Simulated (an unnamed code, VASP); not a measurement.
# GaP: VASP beside the unnamed code

```
Ga P
1.0
     1.94302    1.12180    6.43081
    -1.94302    1.12180    6.43081
     0.00000   -2.24360    6.43081
Ga P
2 2
Direct
  0.43537 0.43537 0.43537
  0.56463 0.56463 0.56463
  0.05739 0.05739 0.05739
  0.94261 0.94261 0.94261
```

Alike in both runs: task single point; functional PBE; k mesh 12 × 12 × 12; occupations gaussian, width 0.34 eV; no spin polarisation.

|  | VASP | unnamed code |
| --- | --- | --- |
| version | VASP 6.6.1 | unnamed code |
| potentials or method | VASP PAW PBE potentials, release 64 (Ga_d, P) | scalar-relativistic, plane waves, PAW |
| plane-wave cutoff (eV) | 520 | 420 |
| valence electrons in the cell | 36 | 36 |

VASP gave:

- gap on the k mesh at the Fermi level (eV): 0.84
- least direct gap on the mesh (eV): 1.12
- pressure (GPa): 0.0
- traceless stress, the component that is largest in VASP (GPa): 0.08
- rms of the force components (eV/Å): 0.024

Question: What did the unnamed code give for the same quantities?

Answer: gap on the k mesh at the Fermi level (eV): 0.83; least direct gap on the mesh (eV): 1.12; pressure (GPa): 0.0; traceless stress, the component that is largest in VASP (GPa): 0.15; rms of the force components (eV/Å): 0.031.

Atom by atom the forces differ by 0.016 eV/Å (rms over components). With one functional, cell and mesh, what is left measures potentials, basis and numerics.

Time and hardware:

- unnamed code: 12 s of wall time on 1 thread of an Intel Xeon Platinum 8488C (Sapphire Rapids), started by `dft run input.yaml --threads 1 --pin off --max-ram 2560MiB --backend cpu --events-out ev --progress --plain --runs-dir out`.

Each time is that of a single run on a host shared with other jobs, which can slow it. A time includes anything else that the run computed. The unnamed code was a development build. These times show the scale of the cost.
